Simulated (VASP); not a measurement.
# NbAl2N3 (P-6m2) in VASP: further runs

The runs below take NbAl2N3 through relaxation of cell and atoms, with PBE.

All numbers are computed with VASP 6.6.1; they aren't measurements. Logs are shortened: lines on timing, memory, paths and dates and some standing lists are left out, and cuts for length are marked.

## (1) The cell of the first run

Symmetry: P-6m2, No. 187, hexagonal system. The conventional cell has a = 3.546 Å, b = 3.546 Å, c = 6.999 Å, α = 90.00°, β = 90.00°, γ = 120.00°. Within 3.6 Å of Al (site symmetry 3m) lie 9 N at 2.68 to 2.70 Å and 3 Nb at 2.70 Å and 8 Al at 3.47 to 3.55 Å. Within 2.8 Å of Nb (site symmetry -6m2) lie 3 N at 2.05 Å and 6 Al at 2.70 Å. Within 2.7 Å of N (site symmetry -6m2) lie 3 N at 2.05 Å and 6 Al at 2.68 Å. Within 2.8 Å of N (site symmetry -6m2) lie 3 Nb at 2.05 Å and 6 Al at 2.70 Å. Within 2.7 Å of N (site symmetry -6m2) lie 3 N at 2.05 Å and 6 Al at 2.68 Å.

The cell was generated, and may not be a known phase.

## (2) Relaxation of cell and atoms, PBE

Input file INCAR:

```
SYSTEM = NbAl2N3
PREC = Accurate
ENCUT = 600
EDIFF = 1E-7
ISMEAR = 0
SIGMA = 0.15
LREAL = .False.
LASPH = .True.
NELM = 120
ALGO = Normal
ISIF = 3
LWAVE = .False.
LCHARG = .False.
GGA = PE
IBRION = 2
NSW = 36
EDIFFG = -0.08
GGA_COMPAT = .False.
NELMIN = 4
```

Input file KPOINTS:

```
regular mesh
0
Gamma
  4 4 2
  0 0 0
```

Input file POSCAR:

```
NbAl2N3
1.0
    3.5456932400      0.0000000000      0.0000000000
   -1.7728466200      3.0706604200      0.0000000000
    0.0000000000      0.0000000000      6.9992842900
Al Nb N
2 1 3
Direct
    0.3333333300      0.6666666700      0.7520078400
    0.3333333300      0.6666666700      0.2479921600
    0.6666666700      0.3333333300      0.5000000000
    0.6666666700      0.3333333300      0.0000000000
    0.0000000000      0.0000000000      0.5000000000
    0.0000000000      0.0000000000      0.0000000000
```

Potentials or basis: VASP PAW PBE potentials, release 64 (Al, Nb_sv, N).

Launch:

```bash
> cat potpaw_PBE.64/Al/POTCAR potpaw_PBE.64/Nb_sv/POTCAR potpaw_PBE.64/N/POTCAR > POTCAR
> mpirun -np 1 vasp_std > vasp.out
```

OUTCAR:

```text
SYSTEM = NbAl2N3
   PREC = Accurate
   ENCUT = 600
   EDIFF = 1E-7
   ISMEAR = 0
   LREAL = .False.
   LASPH = .True.
   NELM = 120
   ISIF = 3
   GGA = PE
   IBRION = 2
   NSW = 36
   EDIFFG = -0.08
   NELMIN = 4

 ion  position               nearest neighbor table
   1  0.333  0.667  0.752-   3 2.70   3 2.70   3 2.70
   2  0.333  0.667  0.248-   3 2.70   3 2.70   3 2.70
   3  0.667  0.333  0.500-   5 2.05   5 2.05   5 2.05   2 2.70   1 2.70   2 2.70   1 2.70   1 2.70
                             2 2.70
   4  0.667  0.333  0.000-
   5  0.000  0.000  0.500-   3 2.05   3 2.05   3 2.05
   6  0.000  0.000  0.000-

  LATTYP: Found a hexagonal cell.
 ALAT       =     3.5456932400
 C/A-ratio  =     1.9740242080

  Lattice vectors:

 A1 = (   3.5456932400,   0.0000000000,   0.0000000000)
 A2 = (  -1.7728466200,   3.0706604200,   0.0000000000)
 A3 = (   0.0000000000,   0.0000000000,   6.9992842900)

Analysis of symmetry for initial positions (statically):
=====================================================================
 Subroutine PRICEL returns:
 Original cell was already a primitive cell.

 Routine SETGRP: Setting up the symmetry group for a
 hexagonal supercell.

 Subroutine GETGRP returns: Found 12 space group operations
 (whereof 12 operations were pure point group operations)
 out of a pool of 24 trial point group operations.

The static configuration has the point symmetry D_3h.

Analysis of symmetry for dynamics (positions and initial velocities):
=====================================================================
 Subroutine PRICEL returns:
 Original cell was already a primitive cell.

 Routine SETGRP: Setting up the symmetry group for a
 hexagonal supercell.

 Subroutine GETGRP returns: Found 12 space group operations
 (whereof 12 operations were pure point group operations)
 out of a pool of 24 trial point group operations.

The dynamic configuration has the point symmetry D_3h.

 Subroutine INISYM returns: Found 12 space group operations
 (whereof 12 operations are pure point group operations),
 and found     1 'primitive' translations

----------------------------------------------------------------------------------------

                                     Primitive cell

  volume of cell :      76.2055

  direct lattice vectors                    reciprocal lattice vectors
     3.545693240  0.000000000  0.000000000     0.282032294  0.162831421  0.000000000
    -1.772846620  3.070660420  0.000000000     0.000000000  0.325662842  0.000000000
     0.000000000  0.000000000  6.999284290     0.000000000  0.000000000  0.142871751

  length of vectors
     3.545693240  3.545693240  6.999284290     0.325662842  0.325662842  0.142871751

  position of ions in fractional coordinates (direct lattice)
     0.333333330  0.666666670  0.752007840
     0.333333330  0.666666670  0.247992160
     0.666666670  0.333333330  0.500000000
     0.666666670  0.333333330  0.000000000
     0.000000000  0.000000000  0.500000000
     0.000000000  0.000000000  0.000000000

  ion indices of the primitive-cell ions
   primitive index   ion index
                 1           1
                 2           2
                 3           3
                 4           4
                 5           5
                 6           6

----------------------------------------------------------------------------------------

 KPOINTS: regular mesh

Automatic generation of k-mesh.
 Grid dimensions read from file:
 generate k-points for:    4    4    2

 Generating k-lattice:

  Cartesian coordinates                     Fractional coordinates (reciprocal lattice)
     0.070508074  0.040707855  0.000000000     0.250000000 -0.000000000  0.000000000
     0.000000000  0.081415711  0.000000000     0.000000000  0.250000000  0.000000000
     0.000000000  0.000000000  0.071435875     0.000000000  0.000000000  0.500000000

  Length of vectors
     0.081415711  0.081415711  0.071435875

  Shift w.r.t. Gamma in fractional coordinates (k-lattice)
     0.000000000  0.000000000  0.000000000

 Subroutine IBZKPT returns following result:
 ===========================================

 Found      8 irreducible k-points:

 Following reciprocal coordinates:
            Coordinates               Weight
  0.000000  0.000000  0.000000      1.000000
  0.250000  0.000000  0.000000      6.000000
  0.500000  0.000000  0.000000      3.000000
  0.250000  0.250000  0.000000      6.000000
  0.000000  0.000000  0.500000      1.000000
  0.250000  0.000000  0.500000      6.000000
  0.500000  0.000000  0.500000      3.000000
  0.250000  0.250000  0.500000      6.000000
   k-points           NKPTS =      8   k-points in BZ     NKDIM =      8   number of bands    NBANDS=     21
   number of dos      NEDOS =    301   number of ions     NIONS =      6
   total plane-waves  NPLWV =  43904
   dimension x,y,z NGX =    28 NGY =   28 NGZ =   56
   dimension x,y,z NGXF=    56 NGYF=   56 NGZF=  112
   ions per type =               2   1   3
   NGX,Y,Z   is equivalent  to a cutoff of  13.13, 13.13, 13.30 a.u.
   NGXF,Y,Z  is equivalent  to a cutoff of  26.26, 26.26, 26.60 a.u.
 SYSTEM =  NbAl2N3
   PREC   = accura    normal or accurate (medium, high low for compatibility)
   ISTART =      0    job   : 0-new  1-cont  2-samecut
   ICHARG =      2    charge: 1-file 2-atom 10-const
   ISPIN  =      1    spin polarized calculation?
   LNONCOLLINEAR =      F non collinear calculations
   LSORBIT =      F    spin-orbit coupling
   LASPH  =      T    aspherical Exc in radial PAW
   ENCUT  =  600.0 eV  44.10 Ry    6.64 a.u.   7.08  7.08 13.98*2*pi/ulx,y,z
   NELM   =    120;   NELMIN=  4; NELMDL= -5     # of ELM steps
   EDIFF  = 0.1E-06   stopping-criterion for ELM
   LREAL  =      F    real-space projection
   EDIFFG = -.8E-01   stopping-criterion for IOM
   NSW    =     36    number of steps for IOM
   IBRION =      2    ionic relax: 0-MD 1-quasi-New 2-CG
   NFREE  =      1    steps in history (QN), initial steepest desc. (CG)
   ISIF   =      3    stress and relaxation
   ISYM   =      2    0-nonsym 1-usesym 2-fastsym
   POTIM  = 0.5000    time-step for ionic-motion
   TEBEG  =    0.0;   TEEND  =   0.0 temperature during run
   PSTRESS=    0.0 pullay stress
   NELECT =      34.0000    total number of electrons
   NUPDOWN=      -1.0000    fix difference up-down
   EMIN   =  10.00;   EMAX   =-10.00  energy-range for DOS
   EFERMI =   0.00;   METHOD = LEGACY
   ISMEAR =     0;   SIGMA  =   0.15  broadening in eV -4-tet -1-fermi 0-gaus
   EFERMI_NEDOS =   21; number of points for ismear=-14 and -15
   IALGO  =     38    algorithm
   IMIX   =      4    mixing-type and parameters
     AMIX     =   0.40;   BMIX     =  1.00
     AMIX_MAG =   1.60;   BMIX_MAG =  1.00
  volume/ion in A,a.u.               =      12.70        85.71
  Fermi-wavevector in a.u.,A,eV,Ry     =   1.250947  2.363947 21.291330  1.564869
  Thomas-Fermi vector in A             =   2.384918
   LORBIT       =      0    0 simple, 1 ext, 2 COOP (PROOUT), +10 PAW based schemes
   GGA     = PE    functional components
   LHFCALC =     F    Hartree Fock is set to
   AEXX    =    0.0000 exact exchange contribution
   IVDW    =     0    specifies the selected vdW correction
   LEPSILON=     F    determine dielectric tensor
   LRPA    =     F    only Hartree local field effects (RPA)
 conjugate gradient relaxation of ions
 non-spin polarized calculation
 Gauss-broadening in eV      SIGMA  =   0.15
  energy-cutoff  :      600.00
  volume of cell :       76.21
 maximum number of plane-waves:      2563
   NGX = 15   NGY = 15   NGZ = 27

--------------------------------------- Ionic step        1  -------------------------------------------

 number of electron      34.0000003 magnetization

 Free energy of the ion-electron system (eV)
  ---------------------------------------------------
  ext. energy  EPLUGINS =         0.00000000
  ---------------------------------------------------
  free energy    TOTEN  =       -35.85221395 eV

  energy without entropy =      -35.79185695  energy(sigma->0) =      -35.82203545

------------------------ aborting loop because EDIFF is reached ----------------------------------------

  FORCE on cell =-STRESS in cart. coord.  units (eV):
  Direction    XX          YY          ZZ          XY          YZ          ZX
  --------------------------------------------------------------------------------------
  -------------------------------------------------------------------------------------
  Total       -0.5151819     -0.5151819      1.0747508      0.0000000      0.0000000      0.0000000
  in kB      -10.8314000    -10.8314000     22.5960114      0.0000000      0.0000000      0.0000000
  external PRESSURE =       0.3110704 kB  Pullay stress =       0.0000000 kB
[... 101 lines left out ...]
  FREE ENERGIE OF THE ION-ELECTRON SYSTEM (eV)
  ---------------------------------------------------
  free  energy   TOTEN  =       -38.0401986977 eV

  energy  without entropy=      -37.9884819568  energy(sigma->0) =      -38.01434033

[... ionic steps 4 to 9 ...]

--------------------------------------- Ionic step       10  -------------------------------------------

 number of electron      34.0000001 magnetization

------------------------ aborting loop because EDIFF is reached ----------------------------------------

  FORCE on cell =-STRESS in cart. coord.  units (eV):
  Direction    XX          YY          ZZ          XY          YZ          ZX
  --------------------------------------------------------------------------------------
  -------------------------------------------------------------------------------------
  Total        0.1563701      0.1563701     -0.1850387      0.0000000      0.0000000      0.0000000
  in kB        3.3346138      3.3346138     -3.9459751      0.0000000      0.0000000      0.0000000
  external PRESSURE =       0.9077508 kB  Pullay stress =       0.0000000 kB
[... 65 lines left out ...]
  energy  without entropy=      -38.4964990390  energy(sigma->0) =      -38.50519978

--------------------------------------- Ionic step       12  -------------------------------------------

 number of electron      34.0000001 magnetization

 Free energy of the ion-electron system (eV)
  ---------------------------------------------------
  ext. energy  EPLUGINS =         0.00000000
  ---------------------------------------------------
  free energy    TOTEN  =       -38.51523722 eV

  energy without entropy =      -38.49713208  energy(sigma->0) =      -38.50618465

 E-fermi :   8.0582     XC(G=0): -11.1139

 val. band max:        7.9760225167   @ k =   0.5000   0.0000   0.0000
 cond. band min:       8.0674774926   @ k =   0.5000   0.0000   0.5000
 fundamental gap:      0.0914549759
 Fermi energy:         8.0581631422

 k-point     1 :       0.0000    0.0000    0.0000
  band No.  band energies     occupation
      1     -47.5392      2.00000
      2     -23.6226      2.00000
      3     -23.5528      2.00000
      4     -23.5528      2.00000
      5     -10.2046      2.00000
      6      -7.2815      2.00000
[... 214 lines left out ...]
  FREE ENERGIE OF THE ION-ELECTRON SYSTEM (eV)
  ---------------------------------------------------
  free  energy   TOTEN  =       -38.5152372170 eV

  energy  without entropy=      -38.4971320829  energy(sigma->0) =      -38.50618465

 reached required accuracy - stopping structural energy minimisation
```

It took 5.3 min on 1 thread of Intel Xeon 8481C, shared host; peak memory 0.21 GiB.

Results:

| Item | Value |
| --- | --- |
| Free energy | -38.5152 eV |
| Relaxed volume | 12.57 Å³/atom |
| Relaxed cell | a = 3.454 Å, b = 3.454 Å, c = 7.298 Å, α = 90.00°, β = 90.00°, γ = 120.00° |
| Space group after relaxing (to 0.1 Å) | P-6m2 (No. 187) |
| Energy gained by relaxing | 443.8 meV/atom |
| Ionic steps | 12 |
| Pressure after relaxing | -0.4 GPa |
| Largest force after relaxing | 0.029 eV/Å |
| Band gap on the k mesh | zero (bands 17 and 18 overlap by 0.62 eV) |

Forces in eV/Å, atoms in the order of the input:
```
Al   0.000  0.000  0.029
Al   0.000  0.000 -0.029
Nb   0.000  0.000  0.000
N    0.000  0.000  0.000
N    0.000  0.000  0.000
N    0.000  0.000  0.000
```

The path:
```csv
step,energy change (eV),largest force (eV/Å),pressure (GPa),volume (Å³)
1,0.0000,3.4857,0.03,76.21
2,-1.0976,3.0544,-3.23,76.23
3,-2.1880,3.4223,0.49,76.25
4,-2.3960,1.6784,-4.96,76.25
5,-2.6117,0.3446,-3.46,76.25
6,-2.6143,0.0178,-3.78,76.25
7,-2.5330,0.1349,9.84,71.58
8,-2.6573,0.0491,0.76,74.47
9,-2.6574,0.0499,0.86,74.44
10,-2.6614,0.1957,0.09,75.13
11,-2.6617,0.1443,0.25,74.98
12,-2.6630,0.0294,-0.35,75.41
```

Final structure:
```
Al Nb N
1.0
     3.45413    0.00000    0.00000
    -1.72706    2.99136    0.00000
     0.00000    0.00000    7.29786
Al Nb N
2 1 3
Direct
  0.33333 0.66667 0.82986
  0.33333 0.66667 0.17014
  0.66667 0.33333 0.50000
  0.66667 0.33333 0.00000
  0.00000 0.00000 0.50000
  0.00000 0.00000 0.00000
```

Caveat: the k points lie up to 0.53 Å⁻¹ apart in the final cell, too coarse for converged energies and pressures of a metal.

[end of part 1 of 2]

The gap in the log of VASP goes by the Fermi energy; the results here count the filled bands.